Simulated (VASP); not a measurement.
Write the native input for VASP 6.6.1 that does the following.

```
Task                   : single point
Functional             : PBEsol
Potentials or basis    : VASP PAW PBE potentials, release 64 (In_d, Ga_d, N)
Cutoff                 : 600 eV
k mesh                 : 6 × 6 × 4
Occupations            : gaussian, width 0.1 eV
Spin                   : no spin polarisation
Dipole correction      : no
Further INCAR settings : ALGO = Normal; EDIFF = 1e-06; NBANDS = 26
```

The structure of InGaN2 lies in POSCAR:

```
InGaN2
1.0
    3.3992882054      0.0000000000      0.0000000000
   -1.6996441027      2.9438699407      0.0000000000
    0.0000000000      0.0000000000      5.5516130000
In Ga N
1 1 2
Direct
    0.0000000000      0.0000000000      0.9984020000
    0.6666666700      0.3333333300      0.4953560000
    0.6666666700      0.3333333300      0.1456170000
    0.0000000000      0.0000000000      0.6022240000
```

One way to write it, as run:

INCAR

```
SYSTEM = InGaN2
PREC = Accurate ; ENCUT = 600
EDIFF = 1E-6 ; ISMEAR = 0
SIGMA = 0.1 ; LREAL = .False.
LASPH = .True. ; NELM = 120
ALGO = Normal ; ISIF = 2
LWAVE = .False. ; LCHARG = .False.
GGA = PS ; NBANDS = 26
GGA_COMPAT = .False.
```

KPOINTS

```
regular mesh
0
Gamma
  6 6 4
  0 0 0
```

Potentials or basis: VASP PAW PBE potentials, release 64 (In_d, Ga_d, N).

Run with:

```console
$ cat potpaw_PBE.64/In_d/POTCAR potpaw_PBE.64/Ga_d/POTCAR potpaw_PBE.64/N/POTCAR > POTCAR
$ mpirun -np 1 vasp_std > vasp.out
```

It gave:

The pressure is -5.3 GPa, the largest force is 0.039 eV/Å and the band gap on the k mesh is 0.18 eV.

Caveat: the cell stands under tension; semilocal functionals underestimate gaps, and a narrow one can read as zero; the PAW data sets were made with another functional, which shifts forces and pressure a little; spin-orbit coupling is left out, which moves the levels of the heavy elements.

It took 35 s on 1 thread of Intel Xeon 8259CL, with other jobs on the host, peak memory 0.21 GiB.
